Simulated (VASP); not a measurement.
## Tm3BF: single point with PBE

The system is Tm3BF.

```xyz
10
Lattice="0.0450 4.9846 -0.0033 -4.9826 0.0438 0.0024 0.0057 0.0058 9.9047" Properties=species:S:1:pos:R:3 pbc="T T T"
Tm   -2.1944    4.7637    2.5906
Tm   -2.1904    4.7671    7.3050
Tm   -4.7183    2.2809    2.3558
Tm   -4.7147    2.2856    7.5458
Tm   -2.2493    2.2789    9.9032
Tm   -2.2277    2.3062    4.9508
B    -2.2161    2.2613    2.4748
B    -2.2161    2.2628    7.4269
F    -2.2042    4.7016    4.9565
F    -4.6665    2.2914    0.0089
```

```yaml
Program: VASP 6.6.1
Task: single point
Functional: PBE
Potentials_or_basis: VASP PAW PBE potentials, release 64 (Tm_3, B, F), 4f in core
Cutoff: 600 eV
k_mesh: 4 × 4 × 2
Occupations: gaussian, width 0.1 eV
Spin: no spin polarisation
Dipole_correction: no
Mended: yes
Further_INCAR_settings: ALGO = Normal; EDIFF = 1e-06; NBANDS = 48
```

```
Pressure               : 0.4 GPa
Largest force          : 0.057 eV/Å
Band gap on the k mesh : zero (bands 37 and 38 overlap by 0.64 eV)
```

Forces in eV/Å, atoms in the order of the input:
```
Tm   0.001 -0.004 -0.022
Tm  -0.005 -0.015  0.049
Tm   0.016  0.003  0.047
Tm  -0.001 -0.002 -0.020
Tm   0.035  0.001  0.006
Tm   0.000 -0.045  0.004
B   -0.019  0.002  0.004
B    0.004  0.016  0.007
F    0.005  0.046 -0.033
F   -0.036 -0.003 -0.041
```

Stress tensor (GPa, compression positive):
```
0.34 0.00 0.00
0.00 0.34 0.00
0.00 0.00 0.61
```

Levels at points of the mesh, in eV from the Fermi level:
```csv
k point,band 33,band 34,band 35,band 36,band 37,band 38,band 39,band 40,band 41,band 42
"(0.00, 0.00, 0.00)",-0.70,-0.60,-0.32,-0.31,-0.25,-0.22,0.18,0.26,0.27,0.28
"(0.50, 0.00, 0.00)",-0.85,-0.66,-0.62,-0.40,-0.06,-0.04,0.01,0.38,0.47,1.36
"(0.00, 0.50, 0.00)",-0.85,-0.66,-0.62,-0.40,-0.06,-0.04,0.01,0.38,0.47,1.35
"(0.50, 0.50, 0.00)",-3.05,-1.23,-0.11,-0.03,0.42,0.42,0.79,1.03,1.25,1.25
"(0.00, 0.00, 0.50)",-0.59,-0.59,-0.52,-0.52,-0.05,-0.05,0.09,0.10,0.52,0.52
"(0.50, 0.00, 0.50)",-1.16,-1.03,-0.49,-0.49,-0.39,0.35,0.43,0.46,0.57,1.02
"(0.00, 0.50, 0.50)",-1.16,-1.03,-0.49,-0.49,-0.39,0.35,0.44,0.46,0.57,1.02
"(0.50, 0.50, 0.50)",-2.06,-2.06,-0.08,-0.08,0.39,0.39,0.94,0.94,1.53,1.53
```

Run time: 3.3 min on 1 thread of Intel(R) Xeon(R) 6975P-C (Granite Rapids), on a shared host, peak memory 0.49 GiB.

Caveat: spin-orbit coupling is left out, which moves the levels of the heavy elements; the 4f electrons are frozen in the core, so they carry no moment and show no levels; the run has no spin polarisation. Spin polarisation is off, so any magnetic state and its effect on volume and gap are missing.
